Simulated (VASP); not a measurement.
Here is a VASP 6.6.1 calculation.

Contents of INCAR:

```
ALGO = Normal ; EDIFF = 1E-6
ENCUT = 600 ; GGA = PS
GGA_COMPAT = F ; ISIF = 2
ISMEAR = 0 ; LASPH = T
LCHARG = F ; LREAL = F
LWAVE = F ; NBANDS = 11
NELM = 120 ; PREC = Accurate
SIGMA = 0.02
```

File KPOINTS:

```
k-points
0
Gamma
  6 6 6
```

File POSCAR:

```
MgSe
1.0
    0.0156823070      2.9826154739      2.9490015352
    2.9826154739      0.0156823070      2.9490015352
    2.9982977809      2.9982977809      0.0000000000
Mg Se
1 1
Direct
    0.0010688066      0.0010688066     -0.0010688066
    0.2489311934      0.2489311934      0.2510688066
```

Potentials or basis: VASP PAW PBE potentials, release 64 (Mg, Se).

Launch:

```bash
$ cat potpaw_PBE.64/Mg/POTCAR potpaw_PBE.64/Se/POTCAR > POTCAR
$ mpirun -np 1 vasp_std > vasp.out
```

(1) What does it give for the band gap on the k mesh?

(2) What does it give for the pressure?

## Answers

(1) 2.49 eV.

(2) -0.1 GPa.

Caveat: the cell differs from its parent crystal (strained cell); the PAW data sets were made with another functional, which shifts forces and pressure a little.

The PBEsol single point behind this (2 atoms in its input) needed 34 s of wall time on one MPI rank of Intel Xeon 8259CL. The host was shared with other jobs, which can slow a run.
